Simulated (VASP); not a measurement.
A run of VASP 6.6.1 is set up as follows.

INCAR

```
SYSTEM = Na
  PREC = Accurate
  ENCUT = 500
  EDIFF = 1E-6
  ISMEAR = 0
  SIGMA = 0.1
  LREAL = .False.
  LASPH = .True.
  NELM = 120
  ALGO = Normal
  ISIF = 2
  LWAVE = .False.
  LCHARG = .False.
  GGA = PS
  NBANDS = 10
  GGA_COMPAT = .False.
```

KPOINTS

```
Automatic mesh
0
Gamma
  12 12 12
  0 0 0
```

File POSCAR:

```
Na
1.0
   -2.2148838250      2.2148838250      2.2148838250
    2.2148838250     -2.2148838250      2.2148838250
    2.2148838250      2.2148838250     -2.2148838250
Na
1
Direct
    0.0000000000      0.0000000000      0.0000000000
```

Potentials or basis: VASP PAW PBE potentials, release 64 (Na_pv).

Command:

```bash
$ cat potpaw_PBE.64/Na_pv/POTCAR > POTCAR
$ mpirun -np 1 vasp_std > vasp.out
```

Question: What does it give for the band gap on the k mesh?

Answer: Zero (an odd number of electrons rules out a gap without spin polarisation).

Question: What does it give for the pressure?

Answer: -1.0 GPa.

Caveat: the cell differs from its parent crystal (strained); the PAW data sets were made with another functional, which shifts forces and pressure a little.

The PBEsol single point behind this took 13 s of wall time on one MPI rank of Intel Xeon (Emerald Rapids). The host was shared, so the time is rough.
